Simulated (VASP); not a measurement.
# Ru (Fm-3m) in VASP: settings compared, part 2 of 2

VASP 6.6.1. Earlier steps stand in the parts before.

### 3 Single point, HSE06

This run uses another cell than the first one, of 12.72 Å³/atom.

POSCAR reads:

```
Ru
1.0
    0.0000000000      1.8527817139      1.8527817139
    1.8527817139      0.0000000000      1.8527817139
    1.8527817139      1.8527817139      0.0000000000
Ru
1
Direct
    0.0000000000      0.0000000000      0.0000000000
```

INCAR.step1 reads:

```
ALGO = Normal
EDIFF = 1E-5
ENCUT = 520
GGA = PE
ISIF = 2
ISMEAR = -1
LASPH = True
LCHARG = False
LREAL = False
LWAVE = True
NBANDS = 13
NELM = 80
PREC = Accurate
SIGMA = 0.1
```

INCAR.step2 reads:

```
ALGO = Normal
EDIFF = 1E-6
ENCUT = 520
GGA = PE
HFSCREEN = 0.2079
ISIF = 2
ISMEAR = -1
ISTART = 1
LASPH = True
LCHARG = False
LHFCALC = True
LREAL = False
LWAVE = False
NBANDS = 13
NELM = 80
PREC = Accurate
PRECFOCK = Normal
SIGMA = 0.1
```

KPOINTS reads:

```
k-points
0
Gamma
  6 6 6
```

Potentials or basis: VASP PAW PBE potentials, release 64 (Ru_pv).

Run with:

```sh
$ cat potpaw_PBE.64/Ru_pv/POTCAR > POTCAR
$ cp INCAR.step1 INCAR
$ mpirun -np 1 vasp_std > vasp.out
$ cp INCAR.step2 INCAR
$ mpirun -np 1 vasp_std > vasp.out
```

OUTCAR:

```text
EDIFF = 1E-6
   ENCUT = 520
   GGA = PE
   HFSCREEN = 0.2079
   ISIF = 2
   ISMEAR = -1
   ISTART = 1
   LASPH = True
   LHFCALC = True
   LREAL = False
   NELM = 80
   PREC = Accurate
   PRECFOCK = Normal

 ion  position               nearest neighbor table
   1  0.000  0.000  0.000-

  LATTYP: Found a face centered cubic cell.
 ALAT       =     3.7055634278

  Lattice vectors:

 A1 = (   0.0000000000,   1.8527817139,   1.8527817139)
 A2 = (   1.8527817139,   0.0000000000,   1.8527817139)
 A3 = (   1.8527817139,   1.8527817139,   0.0000000000)

Analysis of symmetry for initial positions (statically):
=====================================================================
 Subroutine PRICEL returns:
 Original cell was already a primitive cell.

 Routine SETGRP: Setting up the symmetry group for a
 face centered cubic supercell.

 Subroutine GETGRP returns: Found 48 space group operations
 (whereof 48 operations were pure point group operations)
 out of a pool of 48 trial point group operations.

The static configuration has the point symmetry O_h .

Analysis of symmetry for dynamics (positions and initial velocities):
=====================================================================
 Subroutine PRICEL returns:
 Original cell was already a primitive cell.

 Routine SETGRP: Setting up the symmetry group for a
 face centered cubic supercell.

 Subroutine GETGRP returns: Found 48 space group operations
 (whereof 48 operations were pure point group operations)
 out of a pool of 48 trial point group operations.

The dynamic configuration has the point symmetry O_h .

 Subroutine INISYM returns: Found 48 space group operations
 (whereof 48 operations are pure point group operations),
 and found     1 'primitive' translations
[... 112 lines left out ...]
   ENCUT4O =  -1.0   cutoff for four orbital integrals eV
   NKREDX  =     1    reduce k-point grid by
   NKREDY  =     1    reduce k-point grid by
   NKREDZ  =     1    reduce k-point grid by
   AEXX    =    0.2500 exact exchange contribution
   HFSCREEN=    0.2079 screening length (either q_TF or 0.3 A-1)
   HFSCREENC=   0.2079 screening length for correlation (either q_TF or 0.3 A-1)
   ENCUTFOCK=  -1.0 apply spherical cutoff to Coloumb kernel
   IVDW    =     0    specifies the selected vdW correction
   LEPSILON=     F    determine dielectric tensor
   LRPA    =     F    only Hartree local field effects (RPA)
 non-spin polarized calculation
  energy-cutoff  :      520.00
  volume of cell :       12.72
 maximum number of plane-waves:       347
  NGX = 16; NGY = 16; NGZ = 16

 number of electron      13.9999997 magnetization

 Free energy of the ion-electron system (eV)
  ---------------------------------------------------
  ext. energy  EPLUGINS =         0.00000000
  ---------------------------------------------------
  free energy    TOTEN  =       -10.61128601 eV

  energy without entropy =      -10.58822618  energy(sigma->0) =      -10.59975610

 E-fermi :  13.8089     XC(G=0): -11.7849

 val. band max:       13.7935904685   @ k =   0.3333   0.3333   0.0000
 cond. band min:      13.9718290791   @ k =   0.5000   0.3333   0.0000
 fundamental gap:      0.1782386106
 Fermi energy:        13.8089118964

 k-point     1 :       0.0000    0.0000    0.0000
  band No.  band energies     occupation
      1     -31.7390      2.00000
      2     -31.7390      2.00000
      3     -31.7390      2.00000
      4       4.3965      2.00000
      5      10.3235      2.00000
      6      10.3235      2.00000
      7      10.3235      2.00000
      8      13.0889      1.99851
      9      13.0889      1.99851
     10      28.0117      0.00000
     11      29.7181      0.00000
     12      36.1644      0.00000
     13      36.1644      0.00000
[... 226 lines left out ...]
  band No.  band energies     occupation
      1     -32.9542      2.00000
      2     -32.5143      2.00000
      3     -32.3042      2.00000
      4       6.7569      2.00000
      5       7.6139      2.00000
      6      11.5645      2.00000
      7      13.6079      1.76381
      8      16.7639      0.00000
      9      23.3974      0.00000
     10      27.6988      0.00000
     11      27.8225      0.00000
     12      28.0464      0.00000
     13      29.6613      0.00000

------------------------ aborting loop because EDIFF is reached ----------------------------------------

  FORCE on cell =-STRESS in cart. coord.  units (eV):
  Direction    XX          YY          ZZ          XY          YZ          ZX
  --------------------------------------------------------------------------------------
  -------------------------------------------------------------------------------------
  Total        1.5962710      1.5962710      1.5962710      0.0000000     -0.0000000      0.0000000
  in kB      201.0547996    201.0547996    201.0547996      0.0000000     -0.0000000      0.0000000
  external PRESSURE =     201.0547996 kB  Pullay stress =       0.0000000 kB

 VOLUME and BASIS-vectors are now :
 -----------------------------------------------------------------------------
  energy-cutoff  :      520.00
  volume of cell :       12.72
      direct lattice vectors                 reciprocal lattice vectors
     0.000000000  1.852781714  1.852781714    -0.269864494  0.269864494  0.269864494
     1.852781714  0.000000000  1.852781714     0.269864494 -0.269864494  0.269864494
     1.852781714  1.852781714  0.000000000     0.269864494  0.269864494 -0.269864494

 POSITION                                       TOTAL-FORCE (eV/Angst)
 -----------------------------------------------------------------------------------
      0.00000      0.00000      0.00000        -0.000000     -0.000000      0.000000
 -----------------------------------------------------------------------------------
    total drift:                                0.000000      0.000000      0.000000

  FREE ENERGIE OF THE ION-ELECTRON SYSTEM (eV)
  ---------------------------------------------------
  free  energy   TOTEN  =       -10.6112860101 eV

  energy  without entropy=      -10.5882261827  energy(sigma->0) =      -10.59975610
```

OUTCAR.step1:

```text
EDIFF = 1E-5
   ENCUT = 520
   GGA = PE
   ISIF = 2
   ISMEAR = -1
   LASPH = True
[... 459 lines left out ...]

 POSITION                                       TOTAL-FORCE (eV/Angst)
 -----------------------------------------------------------------------------------
      0.00000      0.00000      0.00000        -0.000000      0.000000      0.000000
 -----------------------------------------------------------------------------------
    total drift:                                0.000000      0.000000      0.000000

  FREE ENERGIE OF THE ION-ELECTRON SYSTEM (eV)
  ---------------------------------------------------
  free  energy   TOTEN  =        -8.9438691419 eV

  energy  without entropy=       -8.9023506009  energy(sigma->0) =       -8.92310987
```

OSZICAR.step1:

```text
N       E                     dE             d eps       ncg     rms          rms(c)
DAV:   1     0.104231658756E+03    0.10423E+03   -0.86802E+03   416   0.118E+03
DAV:   2    -0.841707261484E+01   -0.11265E+03   -0.10815E+03   466   0.329E+02
DAV:   3    -0.957423936817E+01   -0.11572E+01   -0.11549E+01   441   0.366E+01
DAV:   4    -0.957739381496E+01   -0.31544E-02   -0.31544E-02   471   0.206E+00
DAV:   5    -0.957741428991E+01   -0.20475E-04   -0.20475E-04   446   0.150E-01    0.149E+01
DAV:   6    -0.899660973121E+01    0.58080E+00   -0.84660E-01   421   0.126E+01    0.469E+00
DAV:   7    -0.894829927578E+01    0.48310E-01   -0.76743E-02   431   0.355E+00    0.122E+00
DAV:   8    -0.894400849333E+01    0.42908E-02   -0.49480E-03   421   0.938E-01    0.159E-01
DAV:   9    -0.894387046258E+01    0.13803E-03   -0.45482E-05   431   0.891E-02    0.233E-02
DAV:  10    -0.894386914187E+01    0.13207E-05   -0.35629E-06   228   0.265E-02
   1 F= -.89438691E+01 E0= -.89231099E+01  d E =-.415185E-01
```

Run time: 12 min. Hardware: 1 thread of Intel Xeon Platinum 8488C (Sapphire Rapids), shared host; peak memory 0.23 GiB.

What came out:

| Quantity | Value |
| --- | --- |
| Free energy | -10.6113 eV |
| Pressure | 20.1 GPa |
| Band gap on the k mesh | zero (bands 7 and 8 overlap by 4.89 eV) |

Caveat: the k points lie up to 0.49 Å⁻¹ apart, too coarse for converged energies and pressures of a metal; the PAW data sets were made with another functional, which shifts forces and pressure a little.

### 4 Single point, HSE06

This run uses another cell than the first one, of 12.72 Å³/atom.

POSCAR is that of step 3.

INCAR.step1 reads:

```
SYSTEM = Ru
PREC = Accurate
ENCUT = 520
EDIFF = 1E-5
ISMEAR = -1
SIGMA = 0.1
LREAL = .FALSE.
LASPH = .TRUE.
NELM = 100
ALGO = Normal
ISIF = 2
LWAVE = .TRUE.
LCHARG = .FALSE.
GGA = PE
NBANDS = 13
```

INCAR.step2 reads:

```
SYSTEM = Ru
PREC = Accurate
ENCUT = 520
EDIFF = 1E-6
ISMEAR = -1
SIGMA = 0.1
LREAL = .FALSE.
LASPH = .TRUE.
NELM = 100
ALGO = Normal
ISIF = 2
LWAVE = .FALSE.
LCHARG = .FALSE.
GGA = PE
LHFCALC = .TRUE.
HFSCREEN = 0.2079
PRECFOCK = Normal
ISTART = 1
NBANDS = 13
```

KPOINTS reads:

```
regular mesh
0
G
  6 6 6
  0 0 0
```

Run with:

```sh
$ cat potpaw_PBE.64/Ru_pv/POTCAR > POTCAR
$ cp INCAR.step1 INCAR
$ mpirun -np 1 vasp_std > vasp.out
$ cp INCAR.step2 INCAR
$ mpirun -np 1 vasp_std > vasp.out
```

Run time: 11 min. Hardware: 1 thread of Intel Xeon Platinum 8488C (Sapphire Rapids), shared host; peak memory 0.23 GiB.

Results (log left out):

* Free energy: -10.6113 eV
* Pressure: 20.1 GPa
* Band gap on the k mesh: zero (bands 7 and 8 overlap by 4.89 eV)

Levels at points of the mesh, in eV from the Fermi level:
```
           k point  band 4  band 5  band 6  band 7  band 8  band 9  band 10  band 11
(0.00, 0.00, 0.00)   -9.41   -3.49   -3.49   -3.49   -0.72   -0.72    14.20    15.91
(0.50, 0.00, 0.00)   -7.67   -3.83   -3.83    1.02    2.21    2.21    12.08    14.21
(0.50, 0.50, 0.00)   -8.26   -7.61    1.86    2.92    2.92    4.08    14.20    14.94
```

Caveat: the k points lie up to 0.49 Å⁻¹ apart, too coarse for converged energies and pressures of a metal; the PAW data sets were made with another functional, which shifts forces and pressure a little.

The gap in the log of VASP goes by the Fermi energy; the results here count the filled bands.